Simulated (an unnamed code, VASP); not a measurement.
Two plane-wave programs on CuSi16Ni16

```xyz
33
Lattice="-5.1384 3.3971 5.5985 5.1384 -3.3971 5.5985 5.1384 3.3971 -5.5985" Properties=species:S:1:pos:R:3 pbc="T T T"
Si    4.2577    2.5515   -2.3284
Si    4.1514   -1.0433    3.4240
Si   -0.8808    2.5435    3.2727
Si    4.1509    2.7397    3.4275
Si    0.9137    0.8507    2.3319
Si    6.3403    0.8524    2.1589
Si    0.8989    4.2492    2.2934
Si    0.8899    0.8499    7.9429
Si    1.6601    2.5896   -0.5098
Si    1.6425   -0.8515    5.1542
Si   -3.4785    2.5082    5.0876
Si    1.6408    2.5548    5.1543
Si    3.3710    0.8493    0.2594
Si    8.6272    0.8495    0.5221
Si    3.4887    4.2459    0.4680
Si    3.5362    0.8517    6.0750
Ni    2.6524    4.2469   -1.7580
Ni    2.5288    0.8513    3.9625
Ni   -2.5086    4.2461    3.7791
Ni    2.5206    4.2469    3.8937
Ni    2.4942   -0.8840    1.7288
Ni    7.7002   -0.9116    1.7588
Ni    2.4939    2.5844    1.7289
Ni    2.5648   -0.7823    7.3572
Ni    5.1772    0.8518   -1.0755
Ni    5.2595   -2.5461    4.6427
Ni    0.0374    0.8507    4.5447
Ni    5.1911    0.8481    4.5473
Ni   -0.0302    2.5345    1.0465
Ni    5.1090    2.6122    1.0245
Ni   -0.0280    5.9597    1.0446
Ni   -0.0293    2.4816    6.6236
Cu    4.1373    0.8494    2.3063
```

Alike in both runs: functional PBE; k mesh 3 × 2 × 3; occupations methfessel-paxton of order 1, width 0.1 eV; no spin polarisation.

The unnamed code relaxed the structure, and its values are those at the end. VASP's run is a single point on that final structure, the one shown.

|  | VASP | unnamed code |
| --- | --- | --- |
| version | VASP 6.6.1 | unnamed code |
| potentials or method | VASP PAW PBE potentials, release 64 (Si, Ni, Cu), cutoff 520 eV | plane-wave PAW DFT |
| valence electrons in the cell | 235 | 371 |

The unnamed code gave:

| Property | Result |
| --- | --- |
| rms of the force components (eV/Å) | 0.002 |

Estimate VASP's values.

rms of the force components (eV/Å): 0.008.

VASP's potentials hold 235 valence electrons a cell and the unnamed code's 371, so a difference there can come from the potentials and not from the codes.

The k mesh is coarse, so the values compare programs but aren't converged.

How long it took:

- unnamed code: 83 s of wall time on 1 NVIDIA H100 GPU, with 2 threads of an AMD EPYC 7R13 (Zen 3).

Each time is that of a single run on a host shared with other jobs, which can slow it. The unnamed code's time covers its whole relaxation, of 6 steps. The unnamed code was a development build. These times show the scale of the cost.
